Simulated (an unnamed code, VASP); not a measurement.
# HgSe2 in VASP and in the unnamed code

```
CELL_PARAMETERS angstrom
1.97528 1.14043 5.39709
-1.97528 1.14043 5.39709
0.00000 -2.28086 5.39709
ATOMIC_POSITIONS crystal
Hg 0.00000 0.00000 0.00000
Se 0.76655 0.76655 0.76655
Se 0.23345 0.23345 0.23345
```

Alike in both runs: functional PBE; k mesh 12 × 12 × 12; occupations gaussian, width 0.1 eV; no spin polarisation.

The unnamed code relaxed the structure, and its values are those at the end. VASP's run is a single point on that final structure, the one shown.

|  | VASP | unnamed code |
| --- | --- | --- |
| version | VASP 6.6.1 | unnamed code |
| potentials or method | VASP PAW PBE potentials, release 64 (Hg, Se) | scalar-relativistic, plane waves, PAW |
| plane-wave cutoff (eV) | 520 | 420 |
| valence electrons in the cell | 24 | 52 |

|  | VASP | unnamed code | unnamed code less VASP |
| --- | --- | --- | --- |
| gap on the k mesh at the Fermi level (eV) | none | none | - |
| pressure (GPa) | 0.3 | 0.0 | -0.29 |
| rms of the force components (eV/Å) | 0.021 | 0.000 | -0.0202 |

A gap of «none» marks a metal or a gap that the smearing closes. VASP's potentials hold 24 valence electrons a cell and the unnamed code's 52, so a difference there can come from the potentials and not from the codes.

Neither program's run includes spin-orbit coupling.

How long it took:

|  | VASP | unnamed code |
| --- | --- | --- |
| wall time | not given | 89 s |
| run on | 1 core | 1 thread |
| processor | AMD EPYC 7R13 | Arm Neoverse V1 |
| launch command | `mpirun -np 1 vasp_std > vasp.out` | `dft run input.yaml --threads 1 --pin off --max-ram 2560MiB --backend cpu --events-out ev --progress --plain --runs-dir out` |

Each time is that of a single run on a host shared with other jobs, which can slow it. The unnamed code's time covers its whole relaxation, of 4 steps. The unnamed code was a development build.
